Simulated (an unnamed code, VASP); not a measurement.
Sr2Li3Mo in VASP and in the unnamed code

```
CELL_PARAMETERS angstrom
6.14194 0.00000 0.00000
-3.07097 5.31908 0.00000
0.00000 0.00000 6.09641
ATOMIC_POSITIONS crystal
Li 0.50000 0.00000 0.50000
Li 0.00000 0.50000 0.50000
Li 0.50000 0.50000 0.50000
Sr 0.33333 0.66667 0.00000
Sr 0.66667 0.33333 0.00000
Mo 0.00000 0.00000 0.00000
```

Change from the starting cell: species swapped into the HoCo3Cu2 type (P6/mmm, No. 191).

Alike in both runs: functional PBE; k mesh 6 × 6 × 6; occupations gaussian, width 0.1 eV; collinear spin.

The unnamed code relaxed the structure, and its values are those at the end. VASP's run is a single point on that final structure, the one shown.

|  | VASP | unnamed code |
| --- | --- | --- |
| version | VASP 6.6.1 | unnamed code |
| potentials or method | VASP PAW PBE potentials, release 64 (Li_sv, Sr_sv, Mo_sv) | scalar-relativistic, plane waves, PAW |
| plane-wave cutoff (eV) | 520 | 420 |
| valence electrons in the cell | 43 | 43 |

The unnamed code gave:

- gap on the k mesh at the Fermi level (eV): none
- net moment per atom (μB): 0.61
- size of the moment on the site where the two differ most (μB): 3.47

Task: Which values does VASP return?

Result: gap on the k mesh at the Fermi level (eV): none; net moment per atom (μB): 0.61; size of the moment on the site where the two differ most (μB): 3.15.

Site moments also hang on the region over which each program counts them. A gap of «none» marks a metal or a gap that the smearing closes.

Noted on VASP's run: the cutoff is under 1.25 times that of the potentials, so the pressure is a little rough.

Cost of the runs:

- unnamed code: 50 s of wall time on 1 thread of an Intel Xeon 6975P-C (Granite Rapids), started by `dft run input.yaml --threads 1 --pin off --max-ram 2560MiB --backend cpu --events-out ev --progress --plain --runs-dir out`.

Each run was timed once on a host shared with other jobs, which can slow it. The unnamed code's time covers its whole relaxation, of 5 steps. The unnamed code was a development build. These times show the scale of the cost.
